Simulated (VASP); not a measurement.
# PrScO (P4/mmm) in VASP: a series of runs

Runs on PrScO. Level: PBE. Tasks: relaxation of shape and atoms at fixed volume.

Program: VASP 6.6.1. These are calculated values, not measurements. Logs are shortened: lines on timing, memory, paths and dates and some standing lists are left out, and cuts for length are marked.

## Step 1: The cell of the first run

Symmetry: P4/mmm, No. 123, tetragonal system. Conventional cell: a = 3.586 Å, b = 3.586 Å, c = 4.132 Å, α = 90.00°, β = 90.00°, γ = 90.00°. Within 3.3 Å of Pr (site symmetry 4/mmm) lie 4 O at 2.54 Å and 8 Sc at 3.27 Å. Within 2.7 Å of Sc (site symmetry 4/mmm) lie 2 O at 2.07 Å. Within 2.7 Å of O (site symmetry 4/mmm) lie 2 Sc at 2.07 Å and 4 Pr at 2.54 Å.

## Step 2: Relaxation of shape and atoms at fixed volume, PBE (17.71 Å³/atom)

The input, INCAR:

```
ALGO = Normal ; EDIFF = 1E-7
EDIFFG = -0.01 ; ENCUT = 600
GGA = PE ; GGA_COMPAT = False
IBRION = 2 ; ISIF = 4
ISMEAR = 0 ; LASPH = True
LCHARG = False ; LMAXMIX = 6
LREAL = False ; LWAVE = False
NELM = 200 ; NELMIN = 4
NSW = 50 ; PREC = Accurate
SIGMA = 0.1
```

The input, KPOINTS:

```
k-points
0
Gamma
  10 10 8
```

The input, POSCAR:

```
PrScO
1.0
    3.5859238947      0.0000000000      0.0000000000
    0.0000000000      3.5859238947      0.0000000000
    0.0000000000      0.0000000000      4.1319258561
Pr Sc O
1 1 1
Direct
    0.0000000000      0.0000000000      0.5000000000
    0.5000000000      0.5000000000      0.0000000000
    0.5000000000      0.5000000000      0.5000000000
```

Potentials or basis: VASP PAW PBE potentials, release 64 (Pr_3, Sc_sv, O), 4f in core.

On the command line:

```console
$ cat potpaw_PBE.64/Pr_3/POTCAR potpaw_PBE.64/Sc_sv/POTCAR potpaw_PBE.64/O/POTCAR > POTCAR
$ mpirun -np 1 vasp_std > vasp.out
```

OUTCAR:

```text
EDIFF = 1E-7
   EDIFFG = -0.01
   ENCUT = 600
   GGA = PE
   IBRION = 2
   ISIF = 4
   ISMEAR = 0
   LASPH = True
   LREAL = False
   NELM = 200
   NELMIN = 4
   NSW = 50
   PREC = Accurate

 ion  position               nearest neighbor table
   1  0.000  0.000  0.500-   3 2.54   3 2.54   3 2.54   3 2.54   2 3.27   2 3.27   2 3.27   2 3.27
                             2 3.27   2 3.27   2 3.27   2 3.27
   2  0.500  0.500  0.000-   3 2.07   3 2.07   1 3.27   1 3.27   1 3.27   1 3.27   1 3.27   1 3.27
                             1 3.27   1 3.27
   3  0.500  0.500  0.500-   2 2.07   2 2.07   1 2.54   1 2.54   1 2.54   1 2.54

  LATTYP: Found a simple tetragonal cell.
 ALAT       =     3.5859238947
 C/A-ratio  =     1.1522625626

  Lattice vectors:

 A1 = (   3.5859238947,   0.0000000000,   0.0000000000)
 A2 = (   0.0000000000,   3.5859238947,   0.0000000000)
 A3 = (   0.0000000000,   0.0000000000,   4.1319258561)

Analysis of symmetry for initial positions (statically):
=====================================================================
 Subroutine PRICEL returns:
 Original cell was already a primitive cell.

 Routine SETGRP: Setting up the symmetry group for a
 simple tetragonal supercell.

 Subroutine GETGRP returns: Found 16 space group operations
 (whereof 16 operations were pure point group operations)
 out of a pool of 16 trial point group operations.

The static configuration has the point symmetry D_4h.

Analysis of symmetry for dynamics (positions and initial velocities):
=====================================================================
 Subroutine PRICEL returns:
 Original cell was already a primitive cell.

 Routine SETGRP: Setting up the symmetry group for a
 simple tetragonal supercell.

 Subroutine GETGRP returns: Found 16 space group operations
 (whereof 16 operations were pure point group operations)
 out of a pool of 16 trial point group operations.

The dynamic configuration has the point symmetry D_4h.

 Subroutine INISYM returns: Found 16 space group operations
 (whereof 16 operations are pure point group operations),
 and found     1 'primitive' translations

----------------------------------------------------------------------------------------

                                     Primitive cell

  volume of cell :      53.1318

  direct lattice vectors                    reciprocal lattice vectors
     3.585923895  0.000000000  0.000000000     0.278868160  0.000000000  0.000000000
     0.000000000  3.585923895  0.000000000     0.000000000  0.278868160  0.000000000
     0.000000000  0.000000000  4.131925856     0.000000000  0.000000000  0.242017895

  length of vectors
     3.585923895  3.585923895  4.131925856     0.278868160  0.278868160  0.242017895

  position of ions in fractional coordinates (direct lattice)
     0.000000000  0.000000000  0.500000000
     0.500000000  0.500000000  0.000000000
     0.500000000  0.500000000  0.500000000

  ion indices of the primitive-cell ions
   primitive index   ion index
                 1           1
                 2           2
                 3           3

----------------------------------------------------------------------------------------

 KPOINTS: k-points

Automatic generation of k-mesh.
 Grid dimensions read from file:
 generate k-points for:   10   10    8

 Generating k-lattice:

  Cartesian coordinates                     Fractional coordinates (reciprocal lattice)
     0.027886816  0.000000000  0.000000000     0.100000000  0.000000000  0.000000000
     0.000000000  0.027886816  0.000000000     0.000000000  0.100000000  0.000000000
     0.000000000  0.000000000  0.030252237     0.000000000  0.000000000  0.125000000

  Length of vectors
     0.027886816  0.027886816  0.030252237

  Shift w.r.t. Gamma in fractional coordinates (k-lattice)
     0.000000000  0.000000000  0.000000000

 Subroutine IBZKPT returns following result:
 ===========================================

 Found    105 irreducible k-points:

 Following reciprocal coordinates:
            Coordinates               Weight
  0.000000  0.000000  0.000000      1.000000
  0.100000  0.000000  0.000000      4.000000
  0.200000  0.000000  0.000000      4.000000
  0.300000  0.000000  0.000000      4.000000
  0.400000  0.000000  0.000000      4.000000
  0.500000  0.000000  0.000000      2.000000
[... 16 lines left out ...]
  0.100000  0.000000  0.125000      8.000000
  0.200000  0.000000  0.125000      8.000000
 [... further k-points ...]
   k-points           NKPTS =    105   k-points in BZ     NKDIM =    105   number of bands    NBANDS=     18
   number of dos      NEDOS =    301   number of ions     NIONS =      3
   total plane-waves  NPLWV =  32400
   dimension x,y,z NGX =    30 NGY =   30 NGZ =   36
   dimension x,y,z NGXF=    60 NGYF=   60 NGZF=   72
   ions per type =               1   1   1
   NGX,Y,Z   is equivalent  to a cutoff of  13.91, 13.91, 14.48 a.u.
   NGXF,Y,Z  is equivalent  to a cutoff of  27.82, 27.82, 28.97 a.u.
 SYSTEM =  unknown system
   PREC   = accura    normal or accurate (medium, high low for compatibility)
   ISTART =      0    job   : 0-new  1-cont  2-samecut
   ICHARG =      2    charge: 1-file 2-atom 10-const
   ISPIN  =      1    spin polarized calculation?
   LNONCOLLINEAR =      F non collinear calculations
   LSORBIT =      F    spin-orbit coupling
   LASPH  =      T    aspherical Exc in radial PAW
   ENCUT  =  600.0 eV  44.10 Ry    6.64 a.u.   7.16  7.16  8.25*2*pi/ulx,y,z
   NELM   =    200;   NELMIN=  4; NELMDL= -5     # of ELM steps
   EDIFF  = 0.1E-06   stopping-criterion for ELM
   LREAL  =      F    real-space projection
   EDIFFG = -.1E-01   stopping-criterion for IOM
   NSW    =     50    number of steps for IOM
   IBRION =      2    ionic relax: 0-MD 1-quasi-New 2-CG
   NFREE  =      1    steps in history (QN), initial steepest desc. (CG)
   ISIF   =      4    stress and relaxation
   ISYM   =      2    0-nonsym 1-usesym 2-fastsym
   POTIM  = 0.5000    time-step for ionic-motion
   TEBEG  =    0.0;   TEEND  =   0.0 temperature during run
   PSTRESS=    0.0 pullay stress
   NELECT =      28.0000    total number of electrons
   NUPDOWN=      -1.0000    fix difference up-down
   EMIN   =  10.00;   EMAX   =-10.00  energy-range for DOS
   EFERMI =   0.00;   METHOD = LEGACY
   ISMEAR =     0;   SIGMA  =   0.10  broadening in eV -4-tet -1-fermi 0-gaus
   EFERMI_NEDOS =   21; number of points for ismear=-14 and -15
   IALGO  =     38    algorithm
   IMIX   =      4    mixing-type and parameters
     AMIX     =   0.40;   BMIX     =  1.00
     AMIX_MAG =   1.60;   BMIX_MAG =  1.00
  volume/ion in A,a.u.               =      17.71       119.52
  Fermi-wavevector in a.u.,A,eV,Ry     =   1.322338  2.498857 23.790861  1.748579
  Thomas-Fermi vector in A             =   2.452027
   LORBIT       =      0    0 simple, 1 ext, 2 COOP (PROOUT), +10 PAW based schemes
   GGA     = PE    functional components
   LHFCALC =     F    Hartree Fock is set to
   AEXX    =    0.0000 exact exchange contribution
   IVDW    =     0    specifies the selected vdW correction
   LEPSILON=     F    determine dielectric tensor
   LRPA    =     F    only Hartree local field effects (RPA)
 conjugate gradient relaxation of ions
 non-spin polarized calculation
 Gauss-broadening in eV      SIGMA  =   0.10
  energy-cutoff  :      600.00
  volume of cell :       53.13
 maximum number of plane-waves:      1798
 NGX is ok and might be reduce to    30
   NGX = 15   NGY = 15   NGZ = 17

--------------------------------------- Ionic step        1  -------------------------------------------

 number of electron      28.0000004 magnetization

 Free energy of the ion-electron system (eV)
  ---------------------------------------------------
  ext. energy  EPLUGINS =         0.00000000
  ---------------------------------------------------
  free energy    TOTEN  =       -21.71694275 eV

  energy without entropy =      -21.71079793  energy(sigma->0) =      -21.71387034

------------------------ aborting loop because EDIFF is reached ----------------------------------------

  FORCE on cell =-STRESS in cart. coord.  units (eV):
  Direction    XX          YY          ZZ          XY          YZ          ZX
  --------------------------------------------------------------------------------------
  -------------------------------------------------------------------------------------
  Total        3.2299294      3.2299294      4.1140617      0.0000000      0.0000000      0.0000000
  in kB       97.3977556     97.3977556    124.0585578      0.0000000      0.0000000      0.0000000
  external PRESSURE =     106.2846897 kB  Pullay stress =       0.0000000 kB
[... 59 lines left out ...]
  energy  without entropy=      -21.7137500424  energy(sigma->0) =      -21.71694181

--------------------------------------- Ionic step        3  -------------------------------------------

 number of electron      28.0000006 magnetization

 Free energy of the ion-electron system (eV)
  ---------------------------------------------------
  ext. energy  EPLUGINS =         0.00000000
  ---------------------------------------------------
  free energy    TOTEN  =       -21.72031123 eV

  energy without entropy =      -21.71395026  energy(sigma->0) =      -21.71713075

 E-fermi :   5.5445     XC(G=0): -10.9905

 val. band max:        5.5113790785   @ k =   0.4000   0.3000   0.0000
 cond. band min:       5.5566153994   @ k =   0.3000   0.3000   0.2500
 fundamental gap:      0.0452363209
 Fermi energy:         5.5444826020

 k-point     1 :       0.0000    0.0000    0.0000
  band No.  band energies     occupation
      1     -43.7798      2.00000
      2     -30.5310      2.00000
      3     -22.5857      2.00000
      4     -22.4039      2.00000
      5     -22.4039      2.00000
      6     -14.3128      2.00000
[... 10 lines left out ...]
     17       7.6651      0.00000
     18       7.9924      0.00000
[... 466 lines left out ...]
      2     -30.4993      2.00000
      3     -22.6058      2.00000
      4     -22.4324      2.00000
      5     -22.3993      2.00000
      6     -14.7757      2.00000
[... 10 lines left out ...]
     17       7.7676      0.00000
     18       7.9433      0.00000

 [... further k-points ...]
[... 5 lines left out ...]
  --------------------------------------------------------------------------------------
  -------------------------------------------------------------------------------------
  Total        3.4082325      3.4082325      3.4094185      0.0000000     -0.0000000     -0.0000000
  in kB      102.7744447    102.7744447    102.8102092      0.0000000     -0.0000000     -0.0000000
  external PRESSURE =     102.7863662 kB  Pullay stress =       0.0000000 kB
[... 18 lines left out ...]
  FREE ENERGIE OF THE ION-ELECTRON SYSTEM (eV)
  ---------------------------------------------------
  free  energy   TOTEN  =       -21.7203112293 eV

  energy  without entropy=      -21.7139502617  energy(sigma->0) =      -21.71713075

 reached required accuracy - stopping structural energy minimisation
```

It took 3.1 min on 1 thread of AMD EPYC 9R14 (Zen 4), shared host; peak memory 0.25 GiB.

Results:

- Free energy: -21.7203 eV
- Energy gained by relaxing: 1.1 meV/atom
- Ionic steps: 3
- Pressure after relaxing: 10.3 GPa
- Band gap on the k mesh: zero (bands 14 and 15 overlap by 1.75 eV)

Step by step:
```csv
step,energy change (eV),largest force (eV/Å),pressure (GPa),volume (Å³)
1,0.0000,0.0000,10.63,53.13
2,-0.0032,0.0000,10.21,53.13
3,-0.0034,0.0000,10.28,53.13
```

Final structure:
```xyz
3
Lattice="3.5722 0.0000 0.0000 0.0000 3.5722 0.0000 0.0000 0.0000 4.1637" Properties=species:S:1:pos:R:3 pbc="T T T"
Pr    0.0000    0.0000    2.0819
Sc    1.7861    1.7861    0.0000
O     1.7861    1.7861    2.0819
```

Caveat: spin-orbit coupling is left out, which moves the levels of the heavy elements; the 4f electrons are frozen in the core, so they carry no moment and show no levels; the run has no spin polarisation. Spin polarisation is off, so any magnetic state and its effect on volume and gap are missing.

## Step 3: Relaxation of shape and atoms at fixed volume, PBE (18.29 Å³/atom)

This run uses another cell than the first one, of 18.29 Å³/atom.

INCAR is that of step 2.

KPOINTS is that of step 2.

The input, POSCAR:

```
PrScO
1.0
    3.6335196255      0.0000000000      0.0000000000
    0.0000000000      3.6335196255      0.0000000000
    0.0000000000      0.0000000000      4.1570581245
Pr Sc O
1 1 1
Direct
    0.0000000000      0.0000000000      0.5000000000
    0.5000000000      0.5000000000      0.0000000000
    0.5000000000      0.5000000000      0.5000000000
```

Potentials or basis: VASP PAW PBE potentials, release 64 (Pr_3, Sc_sv, O), 4f in core.

On the command line:

```console
$ cat potpaw_PBE.64/Pr_3/POTCAR potpaw_PBE.64/Sc_sv/POTCAR potpaw_PBE.64/O/POTCAR > POTCAR
$ mpirun -np 1 vasp_std > vasp.out
```

It took 3.1 min on 1 thread of AMD EPYC 9R14 (Zen 4), shared host; peak memory 0.26 GiB.

It converged, with:

- Free energy: -21.8119 eV
- Energy gained by relaxing: 1.2 meV/atom
- Ionic steps: 3
- Pressure after relaxing: 6.3 GPa
- Band gap on the k mesh: zero (bands 14 and 15 overlap by 1.64 eV)

Step by step:
```
step  energy change (eV)  largest force (eV/Å)  pressure (GPa)  volume (Å³)
   1              0.0000                0.0000            6.69        54.88
   2             -0.0035                0.0000            6.27        54.88
   3             -0.0035                0.0000            6.31        54.88
```

Final structure:
```
CELL_PARAMETERS angstrom
3.61859 0.00000 0.00000
0.00000 3.61859 0.00000
0.00000 0.00000 4.19143
ATOMIC_POSITIONS crystal
Pr 0.00000 0.00000 0.50000
Sc 0.50000 0.50000 0.00000
O 0.50000 0.50000 0.50000
```

Levels at points of the mesh, in eV from the Fermi level:
| k point | band 12 | band 13 | band 14 | band 15 | band 16 | band 17 |
| --- | --- | --- | --- | --- | --- | --- |
| (0.00, 0.00, 0.00) | -4.40 | -3.61 | -1.93 | 1.05 | 1.05 | 2.03 |
| (0.50, 0.00, 0.00) | -4.86 | -1.16 | -0.42 | 1.14 | 1.85 | 2.07 |
| (0.50, 0.50, 0.00) | -4.33 | -1.52 | -0.98 | -0.98 | 2.82 | 3.14 |
| (0.00, 0.00, 0.50) | -4.71 | -1.48 | -0.69 | 0.20 | 2.17 | 2.33 |
| (0.50, 0.00, 0.50) | -6.10 | -1.87 | 0.52 | 1.40 | 1.73 | 3.17 |
| (0.50, 0.50, 0.50) | -4.64 | -1.01 | -1.01 | 0.53 | 2.56 | 2.56 |

Caveat: spin-orbit coupling is left out, which moves the levels of the heavy elements; the 4f electrons are frozen in the core, so they carry no moment and show no levels; the run has no spin polarisation. With open d or f shells a metallic result of PBE can be an artefact of self-interaction; +U or a hybrid may open a gap.

(Part 1 of 2 ends here.)

The gap in the log of VASP goes by the Fermi energy; the results here count the filled bands.